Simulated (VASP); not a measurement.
# Hf (Im-3m) in VASP: single point with LDA

Aim: the single point of Hf with LDA.

All numbers are computed with VASP 6.6.1; they aren't measurements. Logs are shortened: lines on timing, memory, paths and dates and some standing lists are left out, and cuts for length are marked.

## 1. The cell of the first run

Symmetry: Im-3m, No. 229, cubic system. The conventional cell has a = 3.610 Å, b = 3.610 Å, c = 3.610 Å, α = 90.00°, β = 90.00°, γ = 90.00°. Hf (site symmetry m-3m) has 14 Hf at 3.13 to 3.61 Å within 4.1 Å.

This isn't the form of Hf at room conditions, which is hcp.

## 2. Single point, LDA

POSCAR

```
Hf
1.0
   -1.8050000000      1.8050000000      1.8050000000
    1.8050000000     -1.8050000000      1.8050000000
    1.8050000000      1.8050000000     -1.8050000000
Hf
1
Direct
    0.0000000000      0.0000000000      0.0000000000
```

INCAR.step1

```
PREC = Accurate
ENCUT = 400
EDIFF = 1E-6
ISMEAR = 0
SIGMA = 0.05
LREAL = F
LASPH = T
NELM = 120
ALGO = Normal
ISIF = 2
LWAVE = F
LCHARG = T
LMAXMIX = 4
GGA = CA
NBANDS = 11
GGA_COMPAT = F
NEDOS = 2001
LORBIT = 11
```

KPOINTS.step1

```
regular mesh
0
Gamma
  14 14 14
```

INCAR.step2

```
PREC = Accurate
ENCUT = 400
EDIFF = 1E-6
ISMEAR = -5
SIGMA = 0.05
LREAL = F
LASPH = T
NELM = 120
ALGO = Normal
ISIF = 2
LWAVE = F
LCHARG = F
LMAXMIX = 4
GGA = CA
LORBIT = 11
NBANDS = 11
NEDOS = 1001
ICHARG = 11
GGA_COMPAT = F
```

KPOINTS.step2

```
regular mesh
0
Gamma
  21 21 21
```

Potentials or basis: VASP PAW LDA potentials, release 64 (Hf_pv).

Run with:

```bash
> cat potpaw_LDA.64/Hf_pv/POTCAR > POTCAR
> cp INCAR.step1 INCAR
> cp KPOINTS.step1 KPOINTS
> mpirun -np 1 vasp_std > vasp.out
> cp INCAR.step2 INCAR
> cp KPOINTS.step2 KPOINTS
> mpirun -np 1 vasp_std > vasp.out
```

OUTCAR:

```text
PREC = Accurate
   ENCUT = 400
   EDIFF = 1E-6
   ISMEAR = -5
   LREAL = F
   LASPH = T
   NELM = 120
   ISIF = 2
   GGA = CA
   LORBIT = 11
   ICHARG = 11

 ion  position               nearest neighbor table
   1  0.000  0.000  0.000-

  LATTYP: Found a body centered cubic cell.
 ALAT       =     3.6100000000

  Lattice vectors:

 A1 = (  -1.8050000000,   1.8050000000,   1.8050000000)
 A2 = (   1.8050000000,  -1.8050000000,   1.8050000000)
 A3 = (   1.8050000000,   1.8050000000,  -1.8050000000)

Analysis of symmetry for initial positions (statically):
=====================================================================
 Subroutine PRICEL returns:
 Original cell was already a primitive cell.

 Routine SETGRP: Setting up the symmetry group for a
 body centered cubic supercell.

 Subroutine GETGRP returns: Found 48 space group operations
 (whereof 48 operations were pure point group operations)
 out of a pool of 48 trial point group operations.

The static configuration has the point symmetry O_h .

Analysis of symmetry for dynamics (positions and initial velocities):
=====================================================================
 Subroutine PRICEL returns:
 Original cell was already a primitive cell.

 Routine SETGRP: Setting up the symmetry group for a
 body centered cubic supercell.

 Subroutine GETGRP returns: Found 48 space group operations
 (whereof 48 operations were pure point group operations)
 out of a pool of 48 trial point group operations.

The dynamic configuration has the point symmetry O_h .

 Subroutine INISYM returns: Found 48 space group operations
 (whereof 48 operations are pure point group operations),
 and found     1 'primitive' translations

----------------------------------------------------------------------------------------

                                     Primitive cell

  volume of cell :      23.5229

  direct lattice vectors                    reciprocal lattice vectors
    -1.805000000  1.805000000  1.805000000     0.000000000  0.277008310  0.277008310
     1.805000000 -1.805000000  1.805000000     0.277008310  0.000000000  0.277008310
     1.805000000  1.805000000 -1.805000000     0.277008310  0.277008310  0.000000000

  length of vectors
     3.126351708  3.126351708  3.126351708     0.391748909  0.391748909  0.391748909

  position of ions in fractional coordinates (direct lattice)
     0.000000000  0.000000000  0.000000000
[... 80 lines left out ...]
   EDIFFG = 0.1E-04   stopping-criterion for IOM
   NSW    =      0    number of steps for IOM
   IBRION =     -1    ionic relax: 0-MD 1-quasi-New 2-CG
   NFREE  =      0    steps in history (QN), initial steepest desc. (CG)
   ISIF   =      2    stress and relaxation
   ISYM   =      2    0-nonsym 1-usesym 2-fastsym
   POTIM  = 0.5000    time-step for ionic-motion
   TEBEG  =    0.0;   TEEND  =   0.0 temperature during run
   PSTRESS=    0.0 pullay stress
   NELECT =      10.0000    total number of electrons
   NUPDOWN=      -1.0000    fix difference up-down
   EMIN   =  10.00;   EMAX   =-10.00  energy-range for DOS
   EFERMI =   0.00;   METHOD = LEGACY
   ISMEAR =    -5;   SIGMA  =   0.05  broadening in eV -4-tet -1-fermi 0-gaus
   EFERMI_NEDOS =   21; number of points for ismear=-14 and -15
   IALGO  =     38    algorithm
   IMIX   =      4    mixing-type and parameters
     AMIX     =   0.40;   BMIX     =  1.00
     AMIX_MAG =   1.60;   BMIX_MAG =  1.00
  volume/ion in A,a.u.               =      23.52       158.74
  Fermi-wavevector in a.u.,A,eV,Ry     =   1.230961  2.326179 20.616432  1.515265
  Thomas-Fermi vector in A             =   2.365789
   LORBIT       =     11    0 simple, 1 ext, 2 COOP (PROOUT), +10 PAW based schemes
   GGA     = CA    functional components
   LHFCALC =     F    Hartree Fock is set to
   AEXX    =    0.0000 exact exchange contribution
   IVDW    =     0    specifies the selected vdW correction
   LEPSILON=     F    determine dielectric tensor
   LRPA    =     F    only Hartree local field effects (RPA)
 non-spin polarized calculation
 Fermi weights with tetrahedron method with Bloechl corrections
  energy-cutoff  :      400.00
  volume of cell :       23.52
 maximum number of plane-waves:       438

 number of electron      10.0000004 magnetization

 Free energy of the ion-electron system (eV)
  ---------------------------------------------------
  ext. energy  EPLUGINS =         0.00000000
  ---------------------------------------------------
  free energy    TOTEN  =       -10.41231384 eV

  energy without entropy =      -10.41231384  energy(sigma->0) =      -10.41231384

 E-fermi :   4.1118     XC(G=0): -11.2435

 val. band max:        4.1404496595   @ k =  -0.3810   0.3810   0.0952
 cond. band min:       4.1119296009   @ k =   0.2381   0.2381   0.0000
 fundamental gap:     -0.0285200586
 Fermi energy:         4.1117919362

 k-point     1 :       0.0000    0.0000    0.0000
  band No.  band energies     occupation
      1     -25.7487      2.00000
      2     -25.7487      2.00000
      3     -25.7487      2.00000
      4      -2.7007      2.00000
      5       5.5114      0.00000
      6       5.5114      0.00000
      7       5.5114      0.00000
      8       8.1590      0.00000
      9       8.1590      0.00000
     10      16.2451      0.00000
     11      17.2457      0.00000
[... 309 lines left out ...]
 k-point    24 :       0.1905    0.0952    0.0000
  band No.  band energies     occupation
      1     -26.1082      2.00000
      2     -25.8573      2.00000
      3     -25.7713      2.00000
      4      -0.7354      2.00000
      5       4.4738     -0.01678
      6       4.5628     -0.00017
      7       7.3968      0.00000
      8       7.6750      0.00000
      9       8.5042      0.00000
     10      16.2390      0.00000
     11      17.4002      0.00000

 [... further k-points ...]
[... 5 lines left out ...]
  --------------------------------------------------------------------------------------
  -------------------------------------------------------------------------------------
  Total       -1.8897396     -1.8897396     -1.8897396      0.0000000      0.0000000      0.0000000
  in kB     -128.7125602   -128.7125602   -128.7125602      0.0000000      0.0000000      0.0000000
  external PRESSURE =    -128.7125602 kB  Pullay stress =       0.0000000 kB

 VOLUME and BASIS-vectors are now :
 -----------------------------------------------------------------------------
  energy-cutoff  :      400.00
  volume of cell :       23.52
      direct lattice vectors                 reciprocal lattice vectors
    -1.805000000  1.805000000  1.805000000     0.000000000  0.277008310  0.277008310
     1.805000000 -1.805000000  1.805000000     0.277008310  0.000000000  0.277008310
     1.805000000  1.805000000 -1.805000000     0.277008310  0.277008310  0.000000000

 POSITION                                       TOTAL-FORCE (eV/Angst)
 -----------------------------------------------------------------------------------
      0.00000      0.00000      0.00000         0.000000      0.000000     -0.000000
 -----------------------------------------------------------------------------------
    total drift:                                0.000000     -0.000000      0.000000

  FREE ENERGIE OF THE ION-ELECTRON SYSTEM (eV)
  ---------------------------------------------------
  free  energy   TOTEN  =       -10.4123138444 eV

  energy  without entropy=      -10.4123138444  energy(sigma->0) =      -10.41231384

 total charge

# of ion       s       p       d       tot
------------------------------------------
    1        0.376   6.329   1.566   8.271
```

OUTCAR.step1:

```text
PREC = Accurate
   ENCUT = 400
   EDIFF = 1E-6
   ISMEAR = 0
   LREAL = F
   LASPH = T
   NELM = 120
[... 554 lines left out ...]
      0.00000      0.00000      0.00000         0.000000     -0.000000      0.000000
 -----------------------------------------------------------------------------------
    total drift:                                0.000000     -0.000000      0.000000

  FREE ENERGIE OF THE ION-ELECTRON SYSTEM (eV)
  ---------------------------------------------------
  free  energy   TOTEN  =       -10.4125231870 eV

  energy  without entropy=      -10.4090088058  energy(sigma->0) =      -10.41076600

 total charge

# of ion       s       p       d       tot
------------------------------------------
    1        0.377   6.326   1.568   8.270
```

It took 35 s on 1 thread of Intel Xeon 8481C, shared host; peak memory 0.17 GiB.

Results:

```yaml
Valence_electrons_inside_the_program's_atomic_spheres: Hf 8.27
```

Caveat: spin-orbit coupling is left out, which moves the levels of the heavy elements.
